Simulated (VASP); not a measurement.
# AcBr2 (R-3m) in VASP: notebook

The runs below take AcBr2 through single point, with PBEsol.

Everything below comes from runs of VASP 6.6.1. Logs are shortened: lines on timing, memory, paths and dates and some standing lists are left out, and cuts for length are marked.

### 1 The cell of the first run

The structure is trigonal, space group R-3m (No. 166). The conventional cell has a = 4.881 Å, b = 4.881 Å, c = 22.136 Å, α = 90.00°, β = 90.00°, γ = 120.00°. Within 4.4 Å of Ac (site symmetry -3m) lie 6 Br at 3.34 Å. Br (site symmetry 3m) has 3 Ac at 3.34 Å and 12 Br at 4.57 to 4.88 Å within 4.9 Å.

### 2 Single point, PBEsol

The input, INCAR:

```
PREC     = Accurate       # precision mode
ENCUT    = 520            # plane-wave cutoff, eV
EDIFF    = 1E-6           # SCF threshold, eV
ISMEAR   = 0              # smearing method
SIGMA    = 0.05           # smearing width, eV
LREAL    = F              # projectors in reciprocal space
LASPH    = T              # aspherical terms in the spheres
NELM     = 100            # most SCF steps
ALGO     = Normal         # electronic algorithm
ISIF     = 2              # what is computed and relaxed
LWAVE    = F              # write WAVECAR
LCHARG   = T              # write CHGCAR
GGA      = PS             # functional
LELF     = T              # ELF
LVHAR    = T            
NBANDS   = 20             # bands
```

The input, KPOINTS:

```
Automatic mesh
0
Gamma
  4 4 4
```

The input, POSCAR:

```
AcBr2
1.0
    2.4405779189      1.4090683185      7.3787862275
   -2.4405779189      1.4090683185      7.3787862275
    0.0000000000     -2.8181366369      7.3787862275
Ac Br
1 2
Direct
    0.0000000000      0.0000000000      0.0000000000
    0.2520000000      0.2520000000      0.2520000000
    0.7480000000      0.7480000000      0.7480000000
```

Potentials or basis: VASP PAW PBE potentials, release 64 (Ac, Br).

Launch:

```bash
$ cat potpaw_PBE.64/Ac/POTCAR potpaw_PBE.64/Br/POTCAR > POTCAR
$ mpirun -np 1 vasp_std > vasp.out
```

OUTCAR:

```text
PREC = Accurate
   ENCUT = 520
   EDIFF = 1E-6
   ISMEAR = 0
   LREAL = F
   LASPH = T
   NELM = 100
   ISIF = 2
   GGA = PS

 ion  position               nearest neighbor table
   1  0.000  0.000  0.000-
   2  0.252  0.252  0.252-
   3  0.748  0.748  0.748-

  LATTYP: Found a trigonal (rhomboedric) cell.
 ALAT       =     7.8986315458
 COS(alpha) =     0.8090535273

  Lattice vectors:

 A1 = (   2.4405779189,   1.4090683185,   7.3787862275)
 A2 = (  -2.4405779189,   1.4090683185,   7.3787862275)
 A3 = (   0.0000000000,  -2.8181366369,   7.3787862275)

Analysis of symmetry for initial positions (statically):
=====================================================================
 Subroutine PRICEL returns:
 Original cell was already a primitive cell.

 Routine SETGRP: Setting up the symmetry group for a
 trigonal (rhombohedral) supercell.

 Subroutine GETGRP returns: Found 12 space group operations
 (whereof 12 operations were pure point group operations)
 out of a pool of 12 trial point group operations.

The static configuration has the point symmetry D_3d.

Analysis of symmetry for dynamics (positions and initial velocities):
=====================================================================
 Subroutine PRICEL returns:
 Original cell was already a primitive cell.

 Routine SETGRP: Setting up the symmetry group for a
 trigonal (rhombohedral) supercell.

 Subroutine GETGRP returns: Found 12 space group operations
 (whereof 12 operations were pure point group operations)
 out of a pool of 12 trial point group operations.

The dynamic configuration has the point symmetry D_3d.

 Subroutine INISYM returns: Found 12 space group operations
 (whereof 12 operations are pure point group operations),
 and found     1 'primitive' translations

----------------------------------------------------------------------------------------

                                     Primitive cell

  volume of cell :     152.2513

  direct lattice vectors                    reciprocal lattice vectors
     2.440577919  1.409068318  7.378786228     0.204869509  0.118281466  0.045174548
[... 65 lines left out ...]
   NGXF,Y,Z  is equivalent  to a cutoff of  25.26, 25.26, 25.26 a.u.
 SYSTEM =  unknown system
   PREC   = accura    normal or accurate (medium, high low for compatibility)
   ISTART =      0    job   : 0-new  1-cont  2-samecut
   ICHARG =      2    charge: 1-file 2-atom 10-const
   ISPIN  =      1    spin polarized calculation?
   LNONCOLLINEAR =      F non collinear calculations
   LSORBIT =      F    spin-orbit coupling
   LASPH  =      T    aspherical Exc in radial PAW
   ENCUT  =  520.0 eV  38.22 Ry    6.18 a.u.  14.69 14.69 14.69*2*pi/ulx,y,z
   NELM   =    100;   NELMIN=  2; NELMDL= -5     # of ELM steps
   EDIFF  = 0.1E-05   stopping-criterion for ELM
   LREAL  =      F    real-space projection
   EDIFFG = 0.1E-04   stopping-criterion for IOM
   NSW    =      0    number of steps for IOM
   IBRION =     -1    ionic relax: 0-MD 1-quasi-New 2-CG
   NFREE  =      0    steps in history (QN), initial steepest desc. (CG)
   ISIF   =      2    stress and relaxation
   ISYM   =      2    0-nonsym 1-usesym 2-fastsym
   POTIM  = 0.5000    time-step for ionic-motion
   TEBEG  =    0.0;   TEEND  =   0.0 temperature during run
   PSTRESS=    0.0 pullay stress
   NELECT =      25.0000    total number of electrons
   NUPDOWN=      -1.0000    fix difference up-down
   EMIN   =  10.00;   EMAX   =-10.00  energy-range for DOS
[... 5 lines left out ...]
     AMIX     =   0.40;   BMIX     =  1.00
     AMIX_MAG =   1.60;   BMIX_MAG =  1.00
  volume/ion in A,a.u.               =      50.75       342.48
  Fermi-wavevector in a.u.,A,eV,Ry     =   0.896467  1.694078 10.934375  0.803654
  Thomas-Fermi vector in A             =   2.018930
   LORBIT       =      0    0 simple, 1 ext, 2 COOP (PROOUT), +10 PAW based schemes
   GGA     = PS    functional components
   LHFCALC =     F    Hartree Fock is set to
   AEXX    =    0.0000 exact exchange contribution
   IVDW    =     0    specifies the selected vdW correction
   LEPSILON=     F    determine dielectric tensor
   LRPA    =     F    only Hartree local field effects (RPA)
 non-spin polarized calculation
 Gauss-broadening in eV      SIGMA  =   0.05
  energy-cutoff  :      520.00
  volume of cell :      152.25
 maximum number of plane-waves:      4116
 NGX is ok and might be reduce to    60
   NGX = 29   NGY = 29   NGZ = 29

 number of electron      24.9999999 magnetization

 Free energy of the ion-electron system (eV)
  ---------------------------------------------------
  ext. energy  EPLUGINS =         0.00000000
  ---------------------------------------------------
  free energy    TOTEN  =       -12.41458184 eV

  energy without entropy =      -12.40634931  energy(sigma->0) =      -12.41046558

 E-fermi :   2.8215     XC(G=0):  -7.1241

 val. band max:        2.8134048694   @ k =   0.5000   0.2500   0.2500
 cond. band min:       2.8250415551   @ k =   0.2500   0.0000   0.0000
 fundamental gap:      0.0116366857
 Fermi energy:         2.8214826257

 k-point     1 :       0.0000    0.0000    0.0000
  band No.  band energies     occupation
      1     -34.6865      2.00000
      2     -14.7648      2.00000
      3     -14.2438      2.00000
      4     -14.2438      2.00000
      5     -14.0106      2.00000
      6     -13.3721      2.00000
[... 288 lines left out ...]
     19       4.8865      0.00000
     20       5.3050      0.00000

------------------------ aborting loop because EDIFF is reached ----------------------------------------

  FORCE on cell =-STRESS in cart. coord.  units (eV):
  Direction    XX          YY          ZZ          XY          YZ          ZX
  --------------------------------------------------------------------------------------
  -------------------------------------------------------------------------------------
  Total       -5.2648954     -5.2648954     -3.1172914      0.0000000     -0.0000000      0.0000000
  in kB      -55.4037838    -55.4037838    -32.8040209      0.0000000     -0.0000000      0.0000000
  external PRESSURE =     -47.8705295 kB  Pullay stress =       0.0000000 kB

 VOLUME and BASIS-vectors are now :
 -----------------------------------------------------------------------------
  energy-cutoff  :      520.00
  volume of cell :      152.25
      direct lattice vectors                 reciprocal lattice vectors
     2.440577919  1.409068318  7.378786228     0.204869509  0.118281466  0.045174548
    -2.440577919  1.409068318  7.378786228    -0.204869509  0.118281466  0.045174548
     0.000000000 -2.818136637  7.378786228     0.000000000 -0.236562932  0.045174548

 POSITION                                       TOTAL-FORCE (eV/Angst)
 -----------------------------------------------------------------------------------
      0.00000      0.00000      0.00000         0.000000     -0.000000     -0.000000
      0.00000      0.00000      5.57836         0.000000      0.000000      0.794007
      0.00000      0.00000     16.55800         0.000000     -0.000000     -0.794007
 -----------------------------------------------------------------------------------
    total drift:                               -0.000000      0.000000     -0.000000

  FREE ENERGIE OF THE ION-ELECTRON SYSTEM (eV)
  ---------------------------------------------------
  free  energy   TOTEN  =       -12.4145818436 eV

  energy  without entropy=      -12.4063493101  energy(sigma->0) =      -12.41046558
```

stdout:

```text
POSCAR found type information on POSCAR AcBr
 POSCAR found :  2 types and       3 ions
 scaLAPACK will be used
 -----------------------------------------------------------------------------
|                                                                             |
|                                                                             |
|     You enforced a specific xc type in the INCAR file but a different       |
|     I HOPE YOU KNOW WHAT YOU ARE DOING!                                     |
|                                                                             |
 -----------------------------------------------------------------------------

 LDA part: xc-table for (Slater+PW92), standard interpolation
 POSCAR, INCAR and KPOINTS ok, starting setup
 FFT: planning ... GRIDC
 FFT: planning ... GRID_SOFT
 FFT: planning ... GRID
 WAVECAR not read
 entering main loop
```

Run time: 2.8 min. Hardware: 1 thread of Intel Xeon Platinum 8259CL at 2.50GHz (Skylake/Cascade Lake), shared host; peak memory 0.5 GiB.

Results:

* Free energy: -12.4146 eV
* Pressure: -4.8 GPa
* Largest force: 0.794 eV/Å
* Band gap on the k mesh: zero (an odd number of electrons rules out a gap without spin polarisation)

Forces in eV/Å, atoms in the order of the input:
```
Ac   0.000  0.000  0.000
Br   0.000  0.000  0.794
Br   0.000  0.000 -0.794
```

Caveat: the k points lie up to 0.38 Å⁻¹ apart, too coarse for converged energies and pressures of a metal; the PAW data sets were made with another functional, which shifts forces and pressure a little; spin-orbit coupling is left out, which moves the levels of the heavy elements; an odd number of electrons without spin polarisation forces a metal; a magnetic or distorted state may lie lower.

### 3 Single point, PBEsol

The input, INCAR:

```
SYSTEM = AcBr2
PREC     = Accurate       ! precision mode
ENCUT    = 520            ! plane-wave cutoff, eV
EDIFF    = 1E-6           ! SCF threshold, eV
ISMEAR   = 0              ! smearing method
SIGMA    = 0.05           ! smearing width, eV
LREAL    = .FALSE.        ! projectors in reciprocal space
LASPH    = .TRUE.         ! aspherical terms in the spheres
NELM     = 100            ! most SCF steps
ALGO     = Normal         ! electronic algorithm
ISIF     = 2              ! what is computed and relaxed
LWAVE    = .FALSE.        ! write WAVECAR
LCHARG   = .FALSE.        ! write CHGCAR
GGA      = PS             ! functional
NBANDS   = 20             ! bands
```

The input, KPOINTS:

```
regular mesh
0
G
  10 10 10
  0 0 0
```

The input, POSCAR:

```
AcBr2
1.0
    2.0432042646      1.1796445322     10.5280202372
   -2.0432042646      1.1796445322     10.5280202372
    0.0000000000     -2.3592890643     10.5280202372
Ac Br
1 2
Direct
    0.0000000000      0.0000000000      0.0000000000
    0.2687520703      0.2687520703      0.2687520703
    0.7312479297      0.7312479297      0.7312479297
```

Potentials or basis: VASP PAW PBE potentials, release 64 (Ac, Br).

Launch:

```bash
$ cat potpaw_PBE.64/Ac/POTCAR potpaw_PBE.64/Br/POTCAR > POTCAR
$ mpirun -np 1 vasp_std > vasp.out
```

Run time: 42 min. Hardware: 1 thread of Intel Xeon Platinum 8259CL at 2.50GHz (Skylake/Cascade Lake), shared host; peak memory 1.2 GiB.

The run converged. Its results:

| Item | Value |
| --- | --- |
| Free energy | -13.2138 eV |
| Pressure | 0.0 GPa |
| Largest force | 0.006 eV/Å |
| Band gap on the k mesh | zero (an odd number of electrons rules out a gap without spin polarisation) |

Forces on the atoms (eV/Å):
```
Ac   0.000  0.000  0.000
Br   0.000  0.000  0.006
Br   0.000  0.000 -0.006
```

Levels at points of the mesh, in eV from the Fermi level:
```csv
k point,band 9,band 10,band 11,band 12,band 13,band 14,band 15,band 16,band 17,band 18
"(0.00, 0.00, 0.00)",-4.25,-4.25,-3.76,-3.76,-0.16,1.40,1.44,1.44,2.19,3.35
"(0.50, 0.00, 0.00)",-4.76,-4.52,-4.14,-3.93,-0.74,2.54,3.24,3.44,3.61,4.00
"(0.50, 0.50, 0.00)",-4.75,-4.52,-4.14,-3.93,-0.75,2.53,3.24,3.45,3.61,4.08
"(0.50, 0.50, 0.50)",-4.25,-4.25,-3.76,-3.76,-0.10,1.44,1.44,1.47,2.19,3.02
```

Caveat: the PAW data sets were made with another functional, which shifts forces and pressure a little; spin-orbit coupling is left out, which moves the levels of the heavy elements; an odd number of electrons without spin polarisation forces a metal; a magnetic or distorted state may lie lower.
